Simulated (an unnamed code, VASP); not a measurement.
**Two plane-wave programs on BaZrO3**

File POSCAR:

```
BaZrO3
1.0
    4.2123871500      0.0000000000      0.0000000000
    0.0000000000      4.2123871500      0.0000000000
    0.0000000000      0.0000000000      4.2123871500
Ba Zr O
1 1 3
Direct
    0.0000000000      0.0000000000      0.0000000000
    0.5000000000      0.5000000000      0.5000000000
    0.5000000000      0.0000000000      0.5000000000
    0.5000000000      0.5000000000      0.0000000000
    0.0000000000      0.5000000000      0.5000000000
```

File INCAR.step1:

```
SYSTEM = BaZrO3
  PREC = Accurate
  ENCUT = 660
  ISMEAR = 0
  SIGMA = 0.1
  LREAL = .False.
  LASPH = .True.
  NELM = 120
  NBANDS = 28
  GGA = PE
  ALGO = Normal
  EDIFF = 1E-5
  LWAVE = .True.
  LCHARG = .False.
  GGA_COMPAT = .False.
```

Contents of INCAR.step2:

```
SYSTEM = BaZrO3
  PREC = Accurate
  ENCUT = 660
  EDIFF = 1E-6
  ISMEAR = 0
  SIGMA = 0.1
  LREAL = .False.
  LASPH = .True.
  NELM = 120
  ALGO = Normal
  ISIF = 2
  LWAVE = .False.
  LCHARG = .False.
  METAGGA = R2SCAN
  LMIXTAU = .True.
  NBANDS = 28
  ISTART = 1
  GGA_COMPAT = .False.
```

The input KPOINTS:

```
regular mesh
0
Gamma
  4 4 4
  0 0 0
```

Input for the unnamed code:

```yaml
crystal:
  lattice:
    - [4.21238715, 0.0, 0.0]
    - [0.0, 4.21238715, 0.0]
    - [0.0, 0.0, 4.21238715]
  atoms:
    - { symbol: Ba, position: [0.0, 0.0, 0.0] }
    - { symbol: Zr, position: [0.5, 0.5, 0.5] }
    - { symbol: O, position: [0.5, 0.0, 0.5] }
    - { symbol: O, position: [0.5, 0.5, 0.0] }
    - { symbol: O, position: [0.0, 0.5, 0.5] }
basis:
  ecutwfc: 600.0
kpoints:
  mp_grid: { grid: [4, 4, 4] }
hamiltonian:
  xc: r2scan
  pseudopotentials: { kind: paw, paw: { folder: soft_1 } }
scf:
  occupations: { method: gaussian, width: 0.1 }
output:
  forces: true
  stress: true
  eigenvalues: true
```

Alike in both runs: task single point; functional r2SCAN; k mesh 4 × 4 × 4; occupations gaussian, width 0.1 eV; no spin polarisation.

|  | VASP | unnamed code |
| --- | --- | --- |
| version | VASP 6.6.1 | unnamed code |
| potentials or method | VASP PAW PBE potentials, release 64 (Ba_sv, Zr_sv, O) | scalar-relativistic, plane waves, PAW |
| plane-wave cutoff (eV) | 660 | 600 |
| valence electrons in the cell | 40 | 40 |

The unnamed code gave:

```
gap on the k mesh at the Fermi level (eV) : 3.72
least direct gap on the mesh (eV)         : 3.94
pressure (GPa)                            : -0.8
```

Q: Which values does VASP return?

A: gap on the k mesh at the Fermi level (eV): 3.66; least direct gap on the mesh (eV): 3.92; pressure (GPa): 0.0.

VASP's potentials were made for PBE, not for r2SCAN.

Spin-orbit coupling is off throughout.

Run times:

|  | unnamed code | VASP |
| --- | --- | --- |
| wall time | 2.4 s | not given |
| run on | 4 threads | 1 core |
| processor | Intel Xeon Platinum 8259CL (Skylake/Cascade Lake) | virtual AMD Turin |
| launch command | `dft run input.yaml --threads 4 --pin off --max-ram 10240MiB --backend cpu --events-out ev --progress --plain --runs-dir out` | `mpirun -np 1 vasp_std > vasp.out` |

Each run was timed once on a host shared with other jobs, which can slow it. A run may also have computed things that aren't shown. The unnamed code was a development build.
